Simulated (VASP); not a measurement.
# InP (an interface model) in VASP: single point with PBE

Aim: the single point of InP (an interface model) with PBE.

Everything below comes from runs of VASP 6.6.1. Logs are shortened: lines on timing, memory, paths and dates and some standing lists are left out, and cuts for length are marked.

## 1. The cell of the first run

The cell holds layers of an interface, 24 atoms: a = 3.918 Å, b = 3.918 Å, c = 39.251 Å, α = 90.00°, β = 90.00°, γ = 120.00°.

## 2. Single point, PBE

Input file INCAR:

```
SYSTEM = InP
PREC = Accurate
ENCUT = 520
EDIFF = 1E-6
ISMEAR = 0
SIGMA = 0.1
LREAL = Auto
LASPH = .TRUE.
NELM = 100
ALGO = Normal
ISIF = 2
LWAVE = .FALSE.
LCHARG = .TRUE.
GGA = PE
LELF = .TRUE.
LVHAR = .TRUE.
NBANDS = 126
```

Input file KPOINTS:

```
regular mesh
0
G
  12 12 1
  0 0 0
```

Input file POSCAR:

```
InP
1.0
    3.9175984283      0.0000000000      0.0000000000
   -1.9587992141      3.3927397607      0.0000000000
    0.0000000000      0.0000000000     39.2509645977
In P
12 12
Direct
    0.0000000000      0.0000000000      0.0106746269
    0.3333333333      0.6666666667      0.0912336809
    0.6666666667      0.3333333333      0.1721980333
    1.0000000000      0.0000000000      0.2530215030
    0.3333333333      0.6666666667      0.3335746086
    0.6666666667      0.3333333333      0.4131425114
    0.0000000000      1.0000000000      0.8678438571
    0.6666666667      0.3333333333      0.9476236371
    0.3333333333      0.6666666667      0.7869778709
    0.0000000000      0.0000000000      0.6256221830
    0.6666666667      0.3333333333      0.7060417220
    0.3333333333      0.6666666667      0.5461012202
    0.0000000000      1.0000000000      0.1302124663
    0.6666666667      0.3333333333      0.0478770689
    0.3333333333      0.6666666667      0.2122406632
    0.0000000000      0.0000000000      0.3766643906
    0.6666666667      0.3333333333      0.2947183585
    0.3333333333      0.6666666667      0.4642288737
    0.3333333333      0.6666666667      0.9109427026
    0.6666666667      0.3333333333      0.8287634701
    1.0000000000      0.0000000000      0.7464030821
    0.3333333333      0.6666666667      0.6637594085
    0.6666666667      0.3333333333      0.5807620355
    1.0000000000      0.0000000000      0.4893720258
```

Potentials or basis: VASP PAW PBE potentials, release 64 (In_d, P).

Started as:

```
> cat potpaw_PBE.64/In_d/POTCAR potpaw_PBE.64/P/POTCAR > POTCAR
> mpirun -np 1 vasp_std > vasp.out
```

OUTCAR:

```text
SYSTEM = InP
   PREC = Accurate
   ENCUT = 520
   EDIFF = 1E-6
   ISMEAR = 0
   LREAL = Auto
   LASPH = .TRUE.
   NELM = 100
   ISIF = 2
   GGA = PE

 ion  position               nearest neighbor table
   1  0.000  0.000  0.011-  14 2.69  14 2.69  14 2.69   8 3.35   8 3.35   8 3.35   2 3.89   2 3.89
                             2 3.89
   2  0.333  0.667  0.091-  13 2.73  13 2.73  13 2.73  14 2.83  14 2.83  14 2.83   1 3.89   1 3.89
                             1 3.89   3 3.90   3 3.90   3 3.90
   3  0.667  0.333  0.172-  15 2.75  15 2.75  15 2.75  13 2.80  13 2.80  13 2.80   4 3.90   4 3.90
                             4 3.90   2 3.90   2 3.90   2 3.90
   4  0.000  0.000  0.253-  15 2.77  15 2.77  15 2.77  17 2.79  17 2.79  17 2.79   5 3.89   5 3.89
                             5 3.89   3 3.90   3 3.90   3 3.90
   5  0.333  0.667  0.334-  17 2.73  17 2.73  17 2.73  16 2.82  16 2.82  16 2.82   6 3.86   6 3.86
                             6 3.86   4 3.89   4 3.89   4 3.89
   6  0.667  0.333  0.413-  16 2.68  16 2.68  16 2.68  18 3.02  18 3.02  18 3.02   5 3.86   5 3.86
                             5 3.86
   7  0.000  0.000  0.868-  20 2.73  20 2.73  20 2.73  19 2.82  19 2.82  19 2.82   8 3.86   8 3.86
                             8 3.86   9 3.90   9 3.90   9 3.90
   8  0.667  0.333  0.948-  19 2.68  19 2.68  19 2.68   1 3.35   1 3.35   1 3.35   7 3.86   7 3.86
                             7 3.86
   9  0.333  0.667  0.787-  21 2.77  21 2.77  21 2.77  20 2.79  20 2.79  20 2.79   7 3.90   7 3.90
                             7 3.90  11 3.90  11 3.90  11 3.90
  10  0.000  0.000  0.626-  22 2.71  22 2.71  22 2.71  23 2.87  23 2.87  23 2.87  12 3.85  12 3.85
                            12 3.85  11 3.88  11 3.88  11 3.88
  11  0.667  0.333  0.706-  21 2.76  21 2.76  21 2.76  22 2.81  22 2.81  22 2.81  10 3.88  10 3.88
                            10 3.88   9 3.90   9 3.90   9 3.90
  12  0.333  0.667  0.546-  23 2.64  23 2.64  23 2.64  24 3.17  24 3.17  24 3.17  18 3.21  10 3.85
                            10 3.85  10 3.85
  13  0.000  0.000  0.130-   2 2.73   2 2.73   2 2.73   3 2.80   3 2.80   3 2.80
  14  0.667  0.333  0.048-   1 2.69   1 2.69   1 2.69   2 2.83   2 2.83   2 2.83
  15  0.333  0.667  0.212-   3 2.75   3 2.75   3 2.75   4 2.77   4 2.77   4 2.77
  16  0.000  0.000  0.377-   6 2.68   6 2.68   6 2.68   5 2.82   5 2.82   5 2.82
  17  0.667  0.333  0.295-   5 2.73   5 2.73   5 2.73   4 2.79   4 2.79   4 2.79
  18  0.333  0.667  0.464-  24 2.47  24 2.47  24 2.47   6 3.02   6 3.02   6 3.02  12 3.21
  19  0.333  0.667  0.911-   8 2.68   8 2.68   8 2.68   7 2.82   7 2.82   7 2.82
  20  0.667  0.333  0.829-   7 2.73   7 2.73   7 2.73   9 2.79   9 2.79   9 2.79
  21  0.000  0.000  0.746-  11 2.76  11 2.76  11 2.76   9 2.77   9 2.77   9 2.77
  22  0.333  0.667  0.664-  10 2.71  10 2.71  10 2.71  11 2.81  11 2.81  11 2.81
  23  0.667  0.333  0.581-  12 2.64  12 2.64  12 2.64  10 2.87  10 2.87  10 2.87
  24  0.000  0.000  0.489-  18 2.47  18 2.47  18 2.47  12 3.17  12 3.17  12 3.17

  LATTYP: Found a hexagonal cell.
 ALAT       =     3.9175984283
 C/A-ratio  =    10.0191393569

  Lattice vectors:

 A1 = (   3.9175984283,   0.0000000000,   0.0000000000)
 A2 = (  -1.9587992141,   3.3927397607,   0.0000000000)
 A3 = (   0.0000000000,   0.0000000000,  39.2509645977)

[... 183 lines left out ...]
     AMIX     =   0.40;   BMIX     =  1.00
     AMIX_MAG =   1.60;   BMIX_MAG =  1.00
  volume/ion in A,a.u.               =      21.74       146.69
  Fermi-wavevector in a.u.,A,eV,Ry     =   1.220167  2.305781 20.256444  1.488807
  Thomas-Fermi vector in A             =   2.355393
   LORBIT       =      0    0 simple, 1 ext, 2 COOP (PROOUT), +10 PAW based schemes
   GGA     = PE    functional components
   LHFCALC =     F    Hartree Fock is set to
   AEXX    =    0.0000 exact exchange contribution
   IVDW    =     0    specifies the selected vdW correction
   LEPSILON=     F    determine dielectric tensor
   LRPA    =     F    only Hartree local field effects (RPA)
 non-spin polarized calculation
 Gauss-broadening in eV      SIGMA  =   0.10
  energy-cutoff  :      520.00
  volume of cell :      521.70
 maximum number of plane-waves:     14167
 NGX is ok and might be reduce to    30
   NGX = 15   NGY = 15   NGZ =145

 number of electron     216.0000045 magnetization

 Free energy of the ion-electron system (eV)
  ---------------------------------------------------
  ext. energy  EPLUGINS =         0.00000000
  ---------------------------------------------------
  free energy    TOTEN  =       -94.73118027 eV

  energy without entropy =      -94.68586048  energy(sigma->0) =      -94.70852038

 E-fermi :   6.9156     XC(G=0): -10.2672

 val. band max:        6.9033082269   @ k =   0.2500   0.0000   0.0000
 cond. band min:       6.9290474820   @ k =   0.5000   0.0000   0.0000
 fundamental gap:      0.0257392551
 Fermi energy:         6.9156121109

 k-point     1 :       0.0000    0.0000    0.0000
  band No.  band energies     occupation
      1      -7.5420      2.00000
      2      -7.5252      2.00000
      3      -7.5252      2.00000
      4      -7.4482      2.00000
      5      -7.4482      2.00000
      6      -7.4177      2.00000
[... 2326 lines left out ...]
    119       9.5647      0.00000
    120       9.6859      0.00000
 [bands above 120 left out]

------------------------ aborting loop because EDIFF is reached ----------------------------------------

  FORCE on cell =-STRESS in cart. coord.  units (eV):
  Direction    XX          YY          ZZ          XY          YZ          ZX
  --------------------------------------------------------------------------------------
  -------------------------------------------------------------------------------------
  Total        0.1764735      0.1764735     -0.2274475      0.0000000      0.0000000      0.0000000
  in kB        0.5419625      0.5419625     -0.6985072      0.0000000      0.0000000      0.0000000
  external PRESSURE =       0.1284726 kB  Pullay stress =       0.0000000 kB

 VOLUME and BASIS-vectors are now :
 -----------------------------------------------------------------------------
  energy-cutoff  :      520.00
  volume of cell :      521.70
      direct lattice vectors                 reciprocal lattice vectors
     3.917598428  0.000000000  0.000000000     0.255258424  0.147373520  0.000000000
    -1.958799214  3.392739761  0.000000000     0.000000000  0.294747039  0.000000000
     0.000000000  0.000000000 39.250964598     0.000000000  0.000000000  0.025477081

 POSITION                                       TOTAL-FORCE (eV/Angst)
 -----------------------------------------------------------------------------------
      0.00000      0.00000      0.41899        -0.000000     -0.000000     -0.009092
     -0.00000      2.26183      3.58101         0.000000      0.000000     -0.020654
      1.95880      1.13091      6.75894        -0.000000     -0.000000      0.018613
      0.00000      0.00000      9.93134         0.000000      0.000000     -0.017725
     -0.00000      2.26183     13.09313        -0.000000      0.000000      0.003740
      1.95880      1.13091     16.21624         0.000000     -0.000000     -0.034231
[... 16 lines left out ...]
      1.95880      1.13091     22.79547        -0.000000      0.000000      0.004945
      0.00000      0.00000     19.20832        -0.000000     -0.000000     -0.010649
 -----------------------------------------------------------------------------------
    total drift:                               -0.000000     -0.000000     -0.033531

  FREE ENERGIE OF THE ION-ELECTRON SYSTEM (eV)
  ---------------------------------------------------
  free  energy   TOTEN  =       -94.7311802737 eV

  energy  without entropy=      -94.6858604784  energy(sigma->0) =      -94.70852038
```

OSZICAR:

```text
N       E                     dE             d eps       ncg     rms          rms(c)
DAV:   1     0.258401538444E+04    0.25840E+04   -0.91512E+04  4794   0.209E+03
DAV:   2     0.402035934616E+03   -0.21820E+04   -0.21445E+04  4788   0.589E+02
DAV:   3    -0.467299809888E+02   -0.44877E+03   -0.42791E+03  5118   0.251E+02
[... 37 lines left out ...]
DAV:  41    -0.947312024705E+02   -0.15495E-05   -0.45558E-06  3952   0.191E-02    0.101E-01
DAV:  42    -0.947311982670E+02    0.42035E-05   -0.12052E-06  2808   0.180E-02    0.930E-02
DAV:  43    -0.947311773814E+02    0.20886E-04   -0.46191E-05  6568   0.152E-01    0.614E-02
DAV:  44    -0.947311799298E+02   -0.25485E-05   -0.17763E-05  5432   0.161E-02    0.679E-02
DAV:  45    -0.947311802737E+02   -0.34387E-06   -0.90205E-07  2732   0.104E-02
   1 F= -.94731180E+02 E0= -.94708520E+02  d E =-.453198E-01
```

stdout:

```text
POSCAR found type information on POSCAR InP
 POSCAR found :  2 types and      24 ions
 scaLAPACK will be used
 LDA part: xc-table for (Slater+PW92), standard interpolation
 POSCAR, INCAR and KPOINTS ok, starting setup
 FFT: planning ... GRIDC
 FFT: planning ... GRID_SOFT
 FFT: planning ... GRID
 WAVECAR not read
 entering main loop
```

It took 2.9 h on 1 thread of Intel Xeon 8259CL, shared host; peak memory 1.1 GiB.

Results:

| Property | Result |
| --- | --- |
| Free energy | -94.7312 eV |
| Pressure | 0.0 GPa |
| Largest force | 0.034 eV/Å |
| Band gap on the k mesh | zero (bands 108 and 109 overlap by 1.10 eV) |

Forces in eV/Å, atoms in the order of the input:
```
In   0.000  0.000 -0.009
In   0.000  0.000 -0.021
In   0.000  0.000  0.019
In   0.000  0.000 -0.018
In   0.000  0.000  0.004
In   0.000  0.000 -0.034
In   0.000  0.000 -0.012
In   0.000  0.000  0.020
In   0.000  0.000 -0.015
In   0.000  0.000 -0.008
In   0.000  0.000  0.032
In   0.000  0.000  0.023
P    0.000  0.000  0.006
P    0.000  0.000 -0.007
P    0.000  0.000  0.005
P    0.000  0.000 -0.005
P    0.000  0.000  0.006
P    0.000  0.000  0.022
P    0.000  0.000  0.009
P    0.000  0.000 -0.004
P    0.000  0.000 -0.005
P    0.000  0.000 -0.004
P    0.000  0.000  0.005
P    0.000  0.000 -0.011
```

Caveat: spin-orbit coupling is left out, which moves the levels of the heavy elements.

The gap in the log of VASP goes by the Fermi energy; the results here count the filled bands.